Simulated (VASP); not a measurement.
# WSe2 in VASP: further runs

Aim: see how the results for WSe2 move with the level of theory and the settings. Levels: PBE, r2SCAN. Tasks: single point.

Program: VASP 6.6.1. These are calculated values, not measurements. Logs are shortened: lines on timing, memory, paths and dates and some standing lists are left out, and cuts for length are marked.

**1. The cell of the first run**

The cell holds a slab with vacuum, 3 atoms: a = 3.314 Å, b = 3.314 Å, c = 31.238 Å, α = 90.00°, β = 90.00°, γ = 120.00°.

**2. Single point, PBE**

Contents of INCAR:

```
SYSTEM = WSe2
PREC = Accurate ; ENCUT = 520
EDIFF = 1E-6 ; ISMEAR = 0
SIGMA = 0.01 ; LREAL = .False.
LASPH = .True. ; NELM = 100
ALGO = Normal ; ISIF = 2
LWAVE = .False. ; LCHARG = .True.
LDIPOL = .True. ; IDIPOL = 3
DIPOL = 0.5 0.5 0.288 ; GGA = PE
LELF = .True. ; LVHAR = .True.
LVACPOTAV = .True. ; NBANDS = 20
```

Contents of KPOINTS:

```
Automatic mesh
0
Gamma
  12 12 1
  0 0 0
```

Contents of POSCAR:

```
WSe2
1.0
    3.3144223569      0.0000000000      0.0000000000
   -1.6572111784      2.8703739599      0.0000000000
    0.0000000000      0.0000000000     31.2377754424
W Se
1 2
Direct
    0.3333333333      0.6666666667      0.2881127056
    0.6666666667      0.3333333333      0.3412818181
    0.6666666667      0.3333333333      0.2349435931
```

Potentials or basis: VASP PAW PBE potentials, release 64 (W_sv, Se).

Command:

```console
> cat potpaw_PBE.64/W_sv/POTCAR potpaw_PBE.64/Se/POTCAR > POTCAR
> mpirun -np 1 vasp_std > vasp.out
```

OUTCAR:

```text
SYSTEM = WSe2
   PREC = Accurate
   ENCUT = 520
   EDIFF = 1E-6
   ISMEAR = 0
   LREAL = .False.
   LASPH = .True.
   NELM = 100
   ISIF = 2
   GGA = PE

 ion  position               nearest neighbor table
   1  0.333  0.667  0.288-   2 2.53   3 2.53   2 2.53   3 2.53   2 2.53   3 2.53
   2  0.667  0.333  0.341-   1 2.53   1 2.53   1 2.53
   3  0.667  0.333  0.235-   1 2.53   1 2.53   1 2.53

  LATTYP: Found a hexagonal cell.
 ALAT       =     3.3144223569
 C/A-ratio  =     9.4248022970

  Lattice vectors:

 A1 = (   3.3144223569,   0.0000000000,   0.0000000000)
 A2 = (  -1.6572111784,   2.8703739599,   0.0000000000)
 A3 = (   0.0000000000,   0.0000000000,  31.2377754424)

Analysis of symmetry for initial positions (statically):
=====================================================================
 Subroutine PRICEL returns:
 Original cell was already a primitive cell.

 Routine SETGRP: Setting up the symmetry group for a
 hexagonal supercell.

 Subroutine GETGRP returns: Found 12 space group operations
 (whereof  6 operations were pure point group operations)
 out of a pool of 24 trial point group operations.

The static configuration has the point symmetry C_3v.
 The point group associated with its full space group is D_3h.

Analysis of symmetry for dynamics (positions and initial velocities):
=====================================================================
 Subroutine PRICEL returns:
 Original cell was already a primitive cell.

 Routine SETGRP: Setting up the symmetry group for a
 hexagonal supercell.

 Subroutine GETGRP returns: Found 12 space group operations
 (whereof  6 operations were pure point group operations)
 out of a pool of 24 trial point group operations.

The dynamic configuration has the point symmetry C_3v.
 The point group associated with its full space group is D_3h.

 Subroutine INISYM returns: Found 12 space group operations
 (whereof  6 operations are pure point group operations),
 and found     1 'primitive' translations

----------------------------------------------------------------------------------------

                                     Primitive cell

  volume of cell :     297.1847

  direct lattice vectors                    reciprocal lattice vectors
     3.314422357  0.000000000  0.000000000     0.301711699  0.174193331  0.000000000
    -1.657211178  2.870373960  0.000000000     0.000000000  0.348386661  0.000000000
     0.000000000  0.000000000 31.237775442     0.000000000  0.000000000  0.032012523

  length of vectors
     3.314422357  3.314422357 31.237775442     0.348386661  0.348386661  0.032012523

  position of ions in fractional coordinates (direct lattice)
     0.333333333  0.666666667  0.288112706
     0.666666667  0.333333333  0.341281818
     0.666666667  0.333333333  0.234943593

  ion indices of the primitive-cell ions
   primitive index   ion index
                 1           1
                 2           2
                 3           3

----------------------------------------------------------------------------------------

 KPOINTS: Automatic mesh

Automatic generation of k-mesh.
 Grid dimensions read from file:
 generate k-points for:   12   12    1

 Generating k-lattice:

  Cartesian coordinates                     Fractional coordinates (reciprocal lattice)
     0.025142642  0.014516111  0.000000000     0.083333333  0.000000000  0.000000000
     0.000000000  0.029032222  0.000000000     0.000000000  0.083333333  0.000000000
     0.000000000  0.000000000  0.032012523     0.000000000  0.000000000  1.000000000

  Length of vectors
     0.029032222  0.029032222  0.032012523

  Shift w.r.t. Gamma in fractional coordinates (k-lattice)
     0.000000000  0.000000000  0.000000000

 Subroutine IBZKPT returns following result:
 ===========================================

 Found     19 irreducible k-points:

 Following reciprocal coordinates:
            Coordinates               Weight
  0.000000  0.000000  0.000000      1.000000
  0.083333  0.000000  0.000000      6.000000
  0.166667  0.000000  0.000000      6.000000
  0.250000  0.000000  0.000000      6.000000
  0.333333  0.000000  0.000000      6.000000
  0.416667  0.000000  0.000000      6.000000
[... 11 lines left out ...]
  0.333333  0.250000  0.000000     12.000000
  0.333333  0.333333  0.000000      2.000000
   k-points           NKPTS =     19   k-points in BZ     NKDIM =     19   number of bands    NBANDS=     20
   number of dos      NEDOS =    301   number of ions     NIONS =      3
   total plane-waves  NPLWV = 188160
   dimension x,y,z NGX =    28 NGY =   28 NGZ =  240
   dimension x,y,z NGXF=    56 NGYF=   56 NGZF=  480
   ions per type =               1   2
   NGX,Y,Z   is equivalent  to a cutoff of  14.04, 14.04, 12.77 a.u.
   NGXF,Y,Z  is equivalent  to a cutoff of  28.09, 28.09, 25.55 a.u.
 SYSTEM =  WSe2
   PREC   = accura    normal or accurate (medium, high low for compatibility)
   ISTART =      0    job   : 0-new  1-cont  2-samecut
   ICHARG =      2    charge: 1-file 2-atom 10-const
   ISPIN  =      1    spin polarized calculation?
   LNONCOLLINEAR =      F non collinear calculations
   LSORBIT =      F    spin-orbit coupling
   LASPH  =      T    aspherical Exc in radial PAW
   ENCUT  =  520.0 eV  38.22 Ry    6.18 a.u.   6.16  6.16 58.08*2*pi/ulx,y,z
   NELM   =    100;   NELMIN=  2; NELMDL= -5     # of ELM steps
   EDIFF  = 0.1E-05   stopping-criterion for ELM
   LREAL  =      F    real-space projection
   EDIFFG = 0.1E-04   stopping-criterion for IOM
   NSW    =      0    number of steps for IOM
   IBRION =     -1    ionic relax: 0-MD 1-quasi-New 2-CG
   NFREE  =      0    steps in history (QN), initial steepest desc. (CG)
   ISIF   =      2    stress and relaxation
   ISYM   =      2    0-nonsym 1-usesym 2-fastsym
   POTIM  = 0.5000    time-step for ionic-motion
   TEBEG  =    0.0;   TEEND  =   0.0 temperature during run
   PSTRESS=    0.0 pullay stress
   NELECT =      26.0000    total number of electrons
   NUPDOWN=      -1.0000    fix difference up-down
   EMIN   =  10.00;   EMAX   =-10.00  energy-range for DOS
   EFERMI =   0.00;   METHOD = LEGACY
   ISMEAR =     0;   SIGMA  =   0.01  broadening in eV -4-tet -1-fermi 0-gaus
   EFERMI_NEDOS =   21; number of points for ismear=-14 and -15
   IALGO  =     38    algorithm
   IMIX   =      4    mixing-type and parameters
     AMIX     =   0.40;   BMIX     =  1.00
     AMIX_MAG =   1.60;   BMIX_MAG =  1.00
  volume/ion in A,a.u.               =      99.06       668.50
  Fermi-wavevector in a.u.,A,eV,Ry     =   0.726759  1.373376  7.186308  0.528179
  Thomas-Fermi vector in A             =   1.817813
   LORBIT       =      0    0 simple, 1 ext, 2 COOP (PROOUT), +10 PAW based schemes
   GGA     = PE    functional components
   LHFCALC =     F    Hartree Fock is set to
   AEXX    =    0.0000 exact exchange contribution
   IVDW    =     0    specifies the selected vdW correction
   LEPSILON=     F    determine dielectric tensor
   LRPA    =     F    only Hartree local field effects (RPA)
 non-spin polarized calculation
 Gauss-broadening in eV      SIGMA  =   0.01
  energy-cutoff  :      520.00
  volume of cell :      297.18
 maximum number of plane-waves:      8036
 NGX is ok and might be reduce to    28
   NGX = 13   NGY = 13   NGZ =117

 dipolmoment           0.000000      0.000000     -0.000001 electrons x Angstroem

 number of electron      26.0000000 magnetization

 dipolmoment           0.000000      0.000000      0.000002 electrons x Angstroem

 Free energy of the ion-electron system (eV)
  ---------------------------------------------------
  ext. energy  EPLUGINS =         0.00000000
  ---------------------------------------------------
  free energy    TOTEN  =       -21.61465961 eV

  energy without entropy =      -21.61465961  energy(sigma->0) =      -21.61465961

 E-fermi :  -2.7104     XC(G=0):  -2.5745

 val. band max:       -2.8564972184   @ k =   0.3333   0.3333   0.0000
 cond. band min:      -1.3268289428   @ k =   0.3333   0.3333   0.0000
 fundamental gap:      1.5296682755
 Fermi energy:        -2.7104446969

 k-point     1 :       0.0000    0.0000    0.0000
  band No.  band energies     occupation
      1     -76.8990      2.00000
      2     -41.1288      2.00000
      3     -41.0274      2.00000
      4     -41.0274      2.00000
      5     -17.6148      2.00000
      6     -16.3171      2.00000
[... 12 lines left out ...]
     19       1.8966      0.00000
     20       2.2435      0.00000

 k-point     2 :       0.0833    0.0000    0.0000
  band No.  band energies     occupation
      1     -76.8983      2.00000
      2     -41.1260      2.00000
      3     -41.0420      2.00000
      4     -41.0308      2.00000
      5     -17.5128      2.00000
      6     -16.2674      2.00000
[... 12 lines left out ...]
     19       2.0334      0.00000
     20       2.4086      0.00000

 k-point     3 :       0.1667    0.0000    0.0000
  band No.  band energies     occupation
      1     -76.8967      2.00000
      2     -41.1184      2.00000
      3     -41.0818      2.00000
      4     -41.0402      2.00000
      5     -17.2204      2.00000
      6     -16.1255      2.00000
[... 12 lines left out ...]
     19       2.4187      0.00000
     20       2.8075      0.00000

 k-point     4 :       0.2500    0.0000    0.0000
  band No.  band energies     occupation
      1     -76.8943      2.00000
      2     -41.1356      2.00000
      3     -41.1079      2.00000
      4     -41.0529      2.00000
      5     -16.7817      2.00000
      6     -15.9151      2.00000
[... 12 lines left out ...]
     19       3.0183      0.00000
     20       3.4298      0.00000

 k-point     5 :       0.3333    0.0000    0.0000
  band No.  band energies     occupation
      1     -76.8920      2.00000
      2     -41.1889      2.00000
      3     -41.0975      2.00000
      4     -41.0656      2.00000
      5     -16.2797      2.00000
      6     -15.6805      2.00000
[... 12 lines left out ...]
     19       3.6854      0.00000
     20       3.7317      0.00000

 k-point     6 :       0.4167    0.0000    0.0000
  band No.  band energies     occupation
      1     -76.8903      2.00000
      2     -41.2276      2.00000
      3     -41.0898      2.00000
      4     -41.0749      2.00000
      5     -15.8521      2.00000
      6     -15.4890      2.00000
[... 12 lines left out ...]
     19       3.9962      0.00000
     20       4.1546      0.00000

 k-point     7 :       0.5000    0.0000    0.0000
  band No.  band energies     occupation
      1     -76.8897      2.00000
      2     -41.2417      2.00000
      3     -41.0870      2.00000
      4     -41.0783      2.00000
      5     -15.6774      2.00000
      6     -15.4137      2.00000
[... 12 lines left out ...]
     19       4.2492      0.00000
     20       4.2755      0.00000
[... 162 lines left out ...]
 k-point    15 :       0.3333    0.1667    0.0000
  band No.  band energies     occupation
      1     -76.8897      2.00000
      2     -41.2149      2.00000
      3     -41.1057      2.00000
      4     -41.0870      2.00000
      5     -15.7047      2.00000
      6     -15.4081      2.00000
[... 12 lines left out ...]
     19       4.6488      0.00000
     20       4.8911      0.00000

 k-point    16 :       0.4167    0.1667    0.0000
  band No.  band energies     occupation
      1     -76.8892      2.00000
      2     -41.2243      2.00000
      3     -41.1116      2.00000
      4     -41.0846      2.00000
      5     -15.5515      2.00000
      6     -15.3391      2.00000
[... 12 lines left out ...]
     19       5.1026      0.00000
     20       5.4180      0.00000

 k-point    17 :       0.2500    0.2500    0.0000
  band No.  band energies     occupation
      1     -76.8897      2.00000
      2     -41.2023      2.00000
      3     -41.1186      2.00000
      4     -41.0870      2.00000
      5     -15.7137      2.00000
      6     -15.4062      2.00000
[... 12 lines left out ...]
     19       4.5210      0.00000
     20       4.8779      0.00000

 k-point    18 :       0.3333    0.2500    0.0000
  band No.  band energies     occupation
      1     -76.8889      2.00000
      2     -41.2050      2.00000
      3     -41.1401      2.00000
      4     -41.0832      2.00000
      5     -15.4785      2.00000
      6     -15.2943      2.00000
[... 12 lines left out ...]
     19       4.2264      0.00000
     20       5.5321      0.00000

 k-point    19 :       0.3333    0.3333    0.0000
  band No.  band energies     occupation
      1     -76.8886      2.00000
      2     -41.1886      2.00000
      3     -41.1654      2.00000
      4     -41.0818      2.00000
      5     -15.3937      2.00000
      6     -15.2503      2.00000
[... 12 lines left out ...]
     19       3.5548      0.00000
     20       5.8161      0.00000

------------------------ aborting loop because EDIFF is reached ----------------------------------------

  FORCE on cell =-STRESS in cart. coord.  units (eV):
  Direction    XX          YY          ZZ          XY          YZ          ZX
  --------------------------------------------------------------------------------------
  -------------------------------------------------------------------------------------
  Total        0.6707629      0.6707629      1.2747531      0.0000000      0.0000000     -0.0000000
  in kB        3.6162061      3.6162061      6.8724286      0.0000000      0.0000000     -0.0000000
  external PRESSURE =       4.7016136 kB  Pullay stress =       0.0000000 kB

 VOLUME and BASIS-vectors are now :
 -----------------------------------------------------------------------------
  energy-cutoff  :      520.00
  volume of cell :      297.18
      direct lattice vectors                 reciprocal lattice vectors
     3.314422357  0.000000000  0.000000000     0.301711699  0.174193331  0.000000000
    -1.657211178  2.870373960  0.000000000     0.000000000  0.348386661  0.000000000
     0.000000000  0.000000000 31.237775442     0.000000000  0.000000000  0.032012523

 POSITION                                       TOTAL-FORCE (eV/Angst)
 -----------------------------------------------------------------------------------
     -0.00000      1.91358      9.00000         0.000000      0.000000      0.000000
      1.65721      0.95679     10.66088        -0.000000      0.000000      0.387065
      1.65721      0.95679      7.33912        -0.000000      0.000000     -0.387065
 -----------------------------------------------------------------------------------
    total drift:                                0.000000     -0.000000      0.000043

  FREE ENERGIE OF THE ION-ELECTRON SYSTEM (eV)
  ---------------------------------------------------
  free  energy   TOTEN  =       -21.6146596062 eV

  energy  without entropy=      -21.6146596062  energy(sigma->0) =      -21.61465961

 vacuum level on the upper side and lower side of the slab         2.266         2.266
```

Run time: 2.5 min. Hardware: 1 thread of Intel Xeon Platinum 8488C (Sapphire Rapids), shared host; peak memory 0.51 GiB.

What came out:

```
Free energy            : -21.6147 eV
Largest force          : 0.387 eV/Å
Band gap on the k mesh : 1.53 eV, direct
```

Forces on the atoms (eV/Å):
```
W    0.000  0.000  0.000
Se   0.000  0.000  0.387
Se   0.000  0.000 -0.387
```

Caveat: spin-orbit coupling is left out, which moves the levels of the heavy elements.

(Continued in part 2 of 2.)
